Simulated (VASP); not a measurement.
Wanted: the native input for a VASP 6.6.1 run.

```yaml
Task: single point
Functional: PBE
Potentials_or_basis: VASP PAW PBE potentials, release 64 (La, Gd, O)
Cutoff: 520 eV
k_mesh: 4 × 4 × 4
Occupations: gaussian, width 0.1 eV
Spin: collinear spin, ferromagnetic start
Starting_moments: "[0.0, 7.0, 0.0, 0.0] μB"
Dipole_correction: no
Further_INCAR_settings: ALGO = Normal; EDIFF = 1e-07; NBANDS = 32
```

The structure of LaGdO2 lies in POSCAR:

```
LaGdO2
1.0
   -2.3951906495      2.3951906495      4.1504272404
    2.3951906495     -2.3951906495      4.1504272404
    2.3951906495      2.3951906495     -4.1504272404
La Gd O
1 1 2
Direct
    0.0000000000      0.0000000000      0.0000000000
    0.5000000000      0.5000000000      0.0000000000
    0.5000000000      0.0000000000      0.5000000000
    0.0000000000      0.5000000000      0.5000000000
```

The cell was generated, and may not be a known phase.

These files were run (other wordings do the same):

INCAR

```
SYSTEM = LaGdO2
  ALGO = Normal
  EDIFF = 1E-7
  ENCUT = 520
  GGA = PE
  ISIF = 2
  ISMEAR = 0
  ISPIN = 2
  LASPH = .TRUE.
  LCHARG = .FALSE.
  LMAXMIX = 6
  LORBIT = 11
  LREAL = .FALSE.
  LWAVE = .FALSE.
  MAGMOM = 0 7 0 0
  NBANDS = 32
  NELM = 150
  PREC = Accurate
  SIGMA = 0.1
```

KPOINTS

```
k-points
0
G
  4 4 4
  0 0 0
```

Potentials or basis: VASP PAW PBE potentials, release 64 (La, Gd, O).

Launch:

```sh
$ cat potpaw_PBE.64/La/POTCAR potpaw_PBE.64/Gd/POTCAR potpaw_PBE.64/O/POTCAR > POTCAR
$ mpirun -np 1 vasp_std > vasp.out
```

Results of the run:

```
Pressure                                              : -0.2 GPa
Net moment                                            : 7.24 μB per cell
Site moments                                          : La +0.06; Gd +6.80; O -0.02 μB
Valence electrons inside the program's atomic spheres : La 8.65; Gd 15.22; O 4.99
```

Caveat: the k points lie up to 0.38 Å⁻¹ apart; a cell with one magnetic atom can't hold antiferromagnetic order, which such compounds often take.

Wall time 2.4 min on 1 thread of Intel(R) Xeon(R) 6975P-C (Granite Rapids) (shared host), peak memory 0.35 GiB.
